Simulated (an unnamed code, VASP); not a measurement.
## AgI in VASP and in the unnamed code

The input INCAR:

```
  PREC = Accurate
  ENCUT = 500
  EDIFF = 1E-6
  ISMEAR = -1
  SIGMA = 0.05
  LREAL = False
  LASPH = True
  NELM = 120
  ALGO = Normal
  ISIF = 2
  LWAVE = False
  LCHARG = False
  GGA = PS
  NBANDS = 16
  GGA_COMPAT = False
```

KPOINTS

```
regular mesh
0
Gamma
  7 7 7
```

The input POSCAR:

```
AgI
1.0
    0.0000000000      3.1704304409      3.1704304409
    3.1704304409      0.0000000000      3.1704304409
    3.1704304409      3.1704304409      0.0000000000
I Ag
1 1
Direct
    0.7500000000      0.7500000000      0.7500000000
    0.0000000000      0.0000000000      0.0000000000
```

Contents of input.yaml:

```yaml
crystal:
  lattice:
    - [0.0, 3.1704304409, 3.1704304409]
    - [3.1704304409, 0.0, 3.1704304409]
    - [3.1704304409, 3.1704304409, 0.0]
  atoms:
    - { symbol: I, position: [0.75, 0.75, 0.75] }
    - { symbol: Ag, position: [0.0, 0.0, 0.0] }
kpoints:
  mp_grid: { grid: [7, 7, 7] }
scf:
  occupations: { method: fermi_dirac, width: 0.05 }
hamiltonian:
  xc: pbesol
  pseudopotentials: { kind: all_electron, lapw: { basis_error: 0.0005 } }
output:
  forces: true
  stress: true
  eigenvalues: true
```

Change from the starting cell: volume scaled by 0.94.

Alike in both runs: task single point; functional PBEsol; k mesh 7 × 7 × 7; occupations fermi-dirac, width 0.05 eV; no spin polarisation.

|  | VASP | unnamed code |
| --- | --- | --- |
| version | VASP 6.6.1 | unnamed code |
| potentials or method | VASP PAW PBE potentials, release 64 (I, Ag), cutoff 500 eV | all-electron LAPW, scalar-relativistic |

```csv
,VASP,unnamed code,unnamed code less VASP
gap on the k mesh at the Fermi level (eV),1.20,1.19,-0.004
least direct gap on the mesh (eV),1.20,1.19,-0.004
pressure (GPa),2.0,2.0,+0.05
```

VASP's potentials were made for PBE, not for PBEsol. The unnamed code ran all-electron here, and VASP with PAW potentials.

Neither program's run includes spin-orbit coupling.

Run times:

|  | VASP | unnamed code |
| --- | --- | --- |
| wall time | not given | 29 s |
| run on | 1 core | 1 thread |
| processor | AMD EPYC 7R13 | Arm Neoverse N1 |
| launch command | `mpirun -np 1 vasp_std > vasp.out` | `dft run input.yaml --threads 1 --pin off --max-ram 3072MiB --backend cpu --events-out ev --progress --plain --runs-dir out` |

Each run was timed once on a host shared with other jobs, which can slow it. A run may also have computed things that aren't shown. The unnamed code was a development build.
